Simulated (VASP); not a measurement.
# MnHg (P4/mmm) in VASP: single point with PBE

Aim: the single point of MnHg with PBE.

Program: VASP 6.6.1. These are calculated values, not measurements. Logs are shortened: lines on timing, memory, paths and dates and some standing lists are left out, and cuts for length are marked.

## Step 1: The cell of the first run

Symmetry: P4/mmm, No. 123, tetragonal system. The conventional cell has a = 3.288 Å, b = 3.288 Å, c = 3.313 Å, α = 90.00°, β = 90.00°, γ = 90.00°. Within 3.8 Å of Hg (site symmetry 4/mmm) lie 8 Mn at 2.85 Å and 6 Hg at 3.29 to 3.31 Å. Within 3.8 Å of Mn (site symmetry 4/mmm) lie 8 Hg at 2.85 Å and 6 Mn at 3.29 to 3.31 Å.

## Step 2: Single point, PBE

The input, INCAR:

```
PREC = Accurate
ENCUT = 500
EDIFF = 1E-6
ISMEAR = 1
SIGMA = 0.05
LREAL = False
LASPH = True
NELM = 120
ALGO = Normal
ISIF = 2
LWAVE = False
LCHARG = True
GGA = PE
LELF = True
LVHAR = True
NBANDS = 20
GGA_COMPAT = False
```

The input, KPOINTS:

```
regular mesh
0
Gamma
  15 15 15
```

The input, POSCAR:

```
MnHg
1.0
    3.2880000000      0.0000000000      0.0000000000
    0.0000000000      3.2880000000      0.0000000000
    0.0000000000      0.0000000000      3.3130000000
Hg Mn
1 1
Direct
    0.0000000000      0.0000000000      0.0000000000
    0.5000000000      0.5000000000      0.5000000000
```

Potentials or basis: VASP PAW PBE potentials, release 64 (Hg, Mn_pv).

On the command line:

```bash
cat potpaw_PBE.64/Hg/POTCAR potpaw_PBE.64/Mn_pv/POTCAR > POTCAR
mpirun -np 1 vasp_std > vasp.out
```

OUTCAR:

```text
PREC = Accurate
   ENCUT = 500
   EDIFF = 1E-6
   ISMEAR = 1
   LREAL = False
   LASPH = True
   NELM = 120
   ISIF = 2
   GGA = PE

 ion  position               nearest neighbor table
   1  0.000  0.000  0.000-   2 2.85   2 2.85   2 2.85   2 2.85   2 2.85   2 2.85   2 2.85   2 2.85

   2  0.500  0.500  0.500-   1 2.85   1 2.85   1 2.85   1 2.85   1 2.85   1 2.85   1 2.85   1 2.85

  LATTYP: Found a simple tetragonal cell.
 ALAT       =     3.2880000000
 C/A-ratio  =     1.0076034063

  Lattice vectors:

 A1 = (   3.2880000000,   0.0000000000,   0.0000000000)
 A2 = (   0.0000000000,   3.2880000000,   0.0000000000)
 A3 = (   0.0000000000,   0.0000000000,   3.3130000000)

Analysis of symmetry for initial positions (statically):
=====================================================================
 Subroutine PRICEL returns:
 Original cell was already a primitive cell.

 Routine SETGRP: Setting up the symmetry group for a
 simple tetragonal supercell.

 Subroutine GETGRP returns: Found 16 space group operations
 (whereof 16 operations were pure point group operations)
 out of a pool of 16 trial point group operations.

The static configuration has the point symmetry D_4h.

Analysis of symmetry for dynamics (positions and initial velocities):
=====================================================================
 Subroutine PRICEL returns:
 Original cell was already a primitive cell.

 Routine SETGRP: Setting up the symmetry group for a
 simple tetragonal supercell.

 Subroutine GETGRP returns: Found 16 space group operations
 (whereof 16 operations were pure point group operations)
 out of a pool of 16 trial point group operations.

The dynamic configuration has the point symmetry D_4h.

 Subroutine INISYM returns: Found 16 space group operations
 (whereof 16 operations are pure point group operations),
 and found     1 'primitive' translations

----------------------------------------------------------------------------------------

                                     Primitive cell

  volume of cell :      35.8167

  direct lattice vectors                    reciprocal lattice vectors
     3.288000000  0.000000000  0.000000000     0.304136253  0.000000000  0.000000000
     0.000000000  3.288000000  0.000000000     0.000000000  0.304136253  0.000000000
     0.000000000  0.000000000  3.313000000     0.000000000  0.000000000  0.301841232

  length of vectors
     3.288000000  3.288000000  3.313000000     0.304136253  0.304136253  0.301841232

  position of ions in fractional coordinates (direct lattice)
     0.000000000  0.000000000  0.000000000
     0.500000000  0.500000000  0.500000000

  ion indices of the primitive-cell ions
   primitive index   ion index
                 1           1
                 2           2

----------------------------------------------------------------------------------------

 KPOINTS: regular mesh

Automatic generation of k-mesh.
 Grid dimensions read from file:
 generate k-points for:   15   15   15

 Generating k-lattice:

  Cartesian coordinates                     Fractional coordinates (reciprocal lattice)
     0.020275750  0.000000000  0.000000000     0.066666667  0.000000000  0.000000000
     0.000000000  0.020275750  0.000000000     0.000000000  0.066666667  0.000000000
     0.000000000  0.000000000  0.020122749     0.000000000  0.000000000  0.066666667

  Length of vectors
     0.020275750  0.020275750  0.020122749

  Shift w.r.t. Gamma in fractional coordinates (k-lattice)
     0.000000000  0.000000000  0.000000000

 Subroutine IBZKPT returns following result:
 ===========================================

 Found    288 irreducible k-points:

 Following reciprocal coordinates:
            Coordinates               Weight
  0.000000  0.000000  0.000000      1.000000
  0.066667  0.000000  0.000000      4.000000
  0.133333  0.000000  0.000000      4.000000
  0.200000  0.000000  0.000000      4.000000
  0.266667  0.000000  0.000000      4.000000
  0.333333  0.000000  0.000000      4.000000
[... 16 lines left out ...]
  0.266667  0.200000  0.000000      8.000000
  0.333333  0.200000  0.000000      8.000000
 [... further k-points ...]
   k-points           NKPTS =    288   k-points in BZ     NKDIM =    288   number of bands    NBANDS=     20
   number of dos      NEDOS =    301   number of ions     NIONS =      2
   total plane-waves  NPLWV =  13824
   dimension x,y,z NGX =    24 NGY =   24 NGZ =   24
   dimension x,y,z NGXF=    48 NGYF=   48 NGZF=   48
   ions per type =               1   1
   NGX,Y,Z   is equivalent  to a cutoff of  12.13, 12.13, 12.04 a.u.
   NGXF,Y,Z  is equivalent  to a cutoff of  24.27, 24.27, 24.09 a.u.
 SYSTEM =  unknown system
   PREC   = accura    normal or accurate (medium, high low for compatibility)
   ISTART =      0    job   : 0-new  1-cont  2-samecut
   ICHARG =      2    charge: 1-file 2-atom 10-const
   ISPIN  =      1    spin polarized calculation?
   LNONCOLLINEAR =      F non collinear calculations
   LSORBIT =      F    spin-orbit coupling
   LASPH  =      T    aspherical Exc in radial PAW
   ENCUT  =  500.0 eV  36.75 Ry    6.06 a.u.   5.99  5.99  6.04*2*pi/ulx,y,z
   NELM   =    120;   NELMIN=  2; NELMDL= -5     # of ELM steps
   EDIFF  = 0.1E-05   stopping-criterion for ELM
   LREAL  =      F    real-space projection
   EDIFFG = 0.1E-04   stopping-criterion for IOM
   NSW    =      0    number of steps for IOM
   IBRION =     -1    ionic relax: 0-MD 1-quasi-New 2-CG
   NFREE  =      0    steps in history (QN), initial steepest desc. (CG)
   ISIF   =      2    stress and relaxation
   ISYM   =      2    0-nonsym 1-usesym 2-fastsym
   POTIM  = 0.5000    time-step for ionic-motion
   TEBEG  =    0.0;   TEEND  =   0.0 temperature during run
   PSTRESS=    0.0 pullay stress
   NELECT =      25.0000    total number of electrons
   NUPDOWN=      -1.0000    fix difference up-down
   EMIN   =  10.00;   EMAX   =-10.00  energy-range for DOS
   EFERMI =   0.00;   METHOD = LEGACY
   ISMEAR =     1;   SIGMA  =   0.05  broadening in eV -4-tet -1-fermi 0-gaus
   EFERMI_NEDOS =   21; number of points for ismear=-14 and -15
   IALGO  =     38    algorithm
   IMIX   =      4    mixing-type and parameters
     AMIX     =   0.40;   BMIX     =  1.00
     AMIX_MAG =   1.60;   BMIX_MAG =  1.00
  volume/ion in A,a.u.               =      17.91       120.85
  Fermi-wavevector in a.u.,A,eV,Ry     =   1.452200  2.744260 28.693127  2.108885
  Thomas-Fermi vector in A             =   2.569610
   LORBIT       =      0    0 simple, 1 ext, 2 COOP (PROOUT), +10 PAW based schemes
   GGA     = PE    functional components
   LHFCALC =     F    Hartree Fock is set to
   AEXX    =    0.0000 exact exchange contribution
   IVDW    =     0    specifies the selected vdW correction
   LEPSILON=     F    determine dielectric tensor
   LRPA    =     F    only Hartree local field effects (RPA)
 non-spin polarized calculation
 Methfessel and Paxton  Order N= 1 SIGMA  =   0.05
  energy-cutoff  :      500.00
  volume of cell :       35.82
 maximum number of plane-waves:       929
 NGX is ok and might be reduce to    24

 number of electron      24.9999978 magnetization

 Free energy of the ion-electron system (eV)
  ---------------------------------------------------
  ext. energy  EPLUGINS =         0.00000000
  ---------------------------------------------------
  free energy    TOTEN  =        -7.07931548 eV

  energy without entropy =       -7.07973164  energy(sigma->0) =       -7.07945420

 E-fermi :   4.9387     XC(G=0): -11.8237

 val. band max:        4.9370987615   @ k =   0.3333   0.2000   0.2000
 cond. band min:       4.9430289602   @ k =   0.4000   0.0667   0.3333
 fundamental gap:      0.0059301988
 Fermi energy:         4.9386645534

 k-point     1 :       0.0000    0.0000    0.0000
  band No.  band energies     occupation
      1     -42.7435      2.00000
      2     -42.7419      2.00000
      3     -42.7419      2.00000
      4      -4.0316      2.00000
      5      -2.8689      2.00000
      6      -2.8548      2.00000
[... 12 lines left out ...]
     19      17.2596      0.00000
     20      17.3814      0.00000

 k-point     2 :       0.0667    0.0000    0.0000
  band No.  band energies     occupation
      1     -42.7434      2.00000
      2     -42.7428      2.00000
      3     -42.7419      2.00000
      4      -3.9607      2.00000
      5      -2.8499      2.00000
      6      -2.8298      2.00000
[... 12 lines left out ...]
     19      17.2965      0.00000
     20      17.7111      0.00000

 k-point     3 :       0.1333    0.0000    0.0000
  band No.  band energies     occupation
      1     -42.7452      2.00000
      2     -42.7432      2.00000
      3     -42.7417      2.00000
      4      -3.7578      2.00000
      5      -2.8186      2.00000
      6      -2.7255      2.00000
[... 12 lines left out ...]
     19      17.3285      0.00000
     20      18.8569      0.00000

 k-point     4 :       0.2000    0.0000    0.0000
  band No.  band energies     occupation
      1     -42.7488      2.00000
      2     -42.7430      2.00000
      3     -42.7415      2.00000
      4      -3.4615      2.00000
      5      -2.7739      2.00000
      6      -2.5220      2.00000
[... 12 lines left out ...]
     19      17.3748      0.00000
     20      20.5799      0.00000

 k-point     5 :       0.2667    0.0000    0.0000
  band No.  band energies     occupation
      1     -42.7529      2.00000
      2     -42.7427      2.00000
      3     -42.7412      2.00000
      4      -3.1568      2.00000
      5      -2.7217      2.00000
      6      -2.1566      2.00000
[... 12 lines left out ...]
     19      17.4398      0.00000
     20      20.5101      0.00000

 k-point     6 :       0.3333    0.0000    0.0000
  band No.  band energies     occupation
      1     -42.7568      2.00000
      2     -42.7425      2.00000
      3     -42.7410      2.00000
      4      -2.9291      2.00000
      5      -2.6705      2.00000
      6      -1.9569      2.00000
[... 12 lines left out ...]
     19      17.5211      0.00000
     20      19.7759      0.00000

 k-point     7 :       0.4000    0.0000    0.0000
  band No.  band energies     occupation
      1     -42.7598      2.00000
      2     -42.7423      2.00000
      3     -42.7408      2.00000
      4      -2.7887      2.00000
      5      -2.6294      2.00000
      6      -2.0107      2.00000
[... 12 lines left out ...]
     19      17.6050      0.00000
     20      18.7445      0.00000
[... 277 lines left out ...]
 k-point    20 :       0.4000    0.1333    0.0000
  band No.  band energies     occupation
      1     -42.7595      2.00000
      2     -42.7439      2.00000
      3     -42.7420      2.00000
      4      -2.6859      2.00000
      5      -2.4788      2.00000
      6      -2.1990      2.00000
[... 12 lines left out ...]
     19      17.2404      0.00000
     20      18.5971      0.00000

 k-point    21 :       0.4667    0.1333    0.0000
  band No.  band energies     occupation
      1     -42.7611      2.00000
      2     -42.7438      2.00000
      3     -42.7419      2.00000
      4      -2.6397      2.00000
      5      -2.4305      2.00000
      6      -2.2434      2.00000
[... 12 lines left out ...]
     19      17.5453      0.00000
     20      17.7227      0.00000

 k-point    22 :       0.2000    0.2000    0.0000
  band No.  band energies     occupation
      1     -42.7485      2.00000
      2     -42.7480      2.00000
      3     -42.7425      2.00000
      4      -2.9964      2.00000
      5      -2.5236      2.00000
      6      -2.3921      2.00000
[... 12 lines left out ...]
     19      18.0601      0.00000
     20      20.4636      0.00000

 k-point    23 :       0.2667    0.2000    0.0000
  band No.  band energies     occupation
      1     -42.7522      2.00000
      2     -42.7479      2.00000
      3     -42.7422      2.00000
      4      -2.8340      2.00000
      5      -2.4498      2.00000
      6      -2.2234      2.00000
[... 12 lines left out ...]
     19      17.1801      0.00000
     20      20.0423      0.00000

 k-point    24 :       0.3333    0.2000    0.0000
  band No.  band energies     occupation
      1     -42.7561      2.00000
      2     -42.7475      2.00000
      3     -42.7419      2.00000
      4      -2.7309      2.00000
      5      -2.4299      2.00000
      6      -2.1692      2.00000
[... 12 lines left out ...]
     19      17.0830      0.00000
     20      19.2992      0.00000

 [... further k-points ...]

------------------------ aborting loop because EDIFF is reached ----------------------------------------

  FORCE on cell =-STRESS in cart. coord.  units (eV):
  Direction    XX          YY          ZZ          XY          YZ          ZX
  --------------------------------------------------------------------------------------
  -------------------------------------------------------------------------------------
  Total       -3.0192588     -3.0192588     -3.0387754      0.0000000      0.0000000      0.0000000
  in kB     -135.0597257   -135.0597257   -135.9327577      0.0000000      0.0000000      0.0000000
  external PRESSURE =    -135.3507364 kB  Pullay stress =       0.0000000 kB

 VOLUME and BASIS-vectors are now :
 -----------------------------------------------------------------------------
  energy-cutoff  :      500.00
  volume of cell :       35.82
      direct lattice vectors                 reciprocal lattice vectors
     3.288000000  0.000000000  0.000000000     0.304136253  0.000000000  0.000000000
     0.000000000  3.288000000  0.000000000     0.000000000  0.304136253  0.000000000
     0.000000000  0.000000000  3.313000000     0.000000000  0.000000000  0.301841232

 POSITION                                       TOTAL-FORCE (eV/Angst)
 -----------------------------------------------------------------------------------
      0.00000      0.00000      0.00000         0.000000      0.000000      0.000000
      1.64400      1.64400      1.65650         0.000000      0.000000      0.000000
 -----------------------------------------------------------------------------------
    total drift:                                0.000000      0.000000     -0.000000

  FREE ENERGIE OF THE ION-ELECTRON SYSTEM (eV)
  ---------------------------------------------------
  free  energy   TOTEN  =        -7.0793154784 eV

  energy  without entropy=       -7.0797316394  energy(sigma->0) =       -7.07945420
```

Run time: 80 s. Hardware: 1 thread of Intel Xeon 8481C, shared host; peak memory 0.3 GiB.

What came out:

- Free energy: -7.0793 eV
- Pressure: -13.5 GPa
- Band gap on the k mesh: zero (an odd number of electrons rules out a gap without spin polarisation)

Stress tensor (GPa, compression positive):
```
-13.51   0.00   0.00
  0.00 -13.51   0.00
  0.00   0.00 -13.59
```

Levels at points of the mesh, in eV from the Fermi level:
```tsv
k point	band 10	band 11	band 12	band 13	band 14	band 15	band 16	band 17
(0.00, 0.00, 0.00)	-0.76	-0.74	0.24	0.24	0.25	5.69	5.90	5.90
```

Caveat: the cell stands under tension; spin-orbit coupling is left out, which moves the levels of the heavy elements; the run has no spin polarisation. Spin polarisation is off, so any magnetic state and its effect on volume and gap are missing.
